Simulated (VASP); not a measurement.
ScS4, 10 atoms in the cell. The structure is tetragonal, space group P4/nbm (No. 125). Conventional cell: a = 5.580 Å, b = 5.580 Å, c = 6.828 Å, α = 90.00°, β = 90.00°, γ = 90.00°. Within 3.6 Å of Sc (site symmetry 422) lie 8 S at 2.69 Å. S (site symmetry m) has 1 S at 2.06 Å and 2 Sc at 2.69 Å within 2.7 Å. 

```yaml
Program: VASP 6.6.1
Task: single point
Functional: PBE
Potentials_or_basis: VASP PAW PBE potentials, release 64 (Sc_sv, S)
Cutoff: 500 eV
k_mesh: 3 × 3 × 3
Occupations: gaussian, width 0.2 eV
Spin: no spin polarisation
Dipole_correction: no
Further_INCAR_settings: ALGO = Normal; EDIFF = 1e-06; NBANDS = 46
```

Potentials or basis: VASP PAW PBE potentials, release 64 (Sc_sv, S).

Launch:

```sh
$ cat potpaw_PBE.64/Sc_sv/POTCAR potpaw_PBE.64/S/POTCAR > POTCAR
$ mpirun -np 1 vasp_std > vasp.out
```

Hardware: 1 thread of Intel Xeon 8481C, on a shared host.

How long does it take, and how much memory?

It took 83 s on 1 thread of Intel Xeon 8481C, with other jobs on the host, peak memory 0.28 GiB. Counts: scf iterations 16, k points 6.
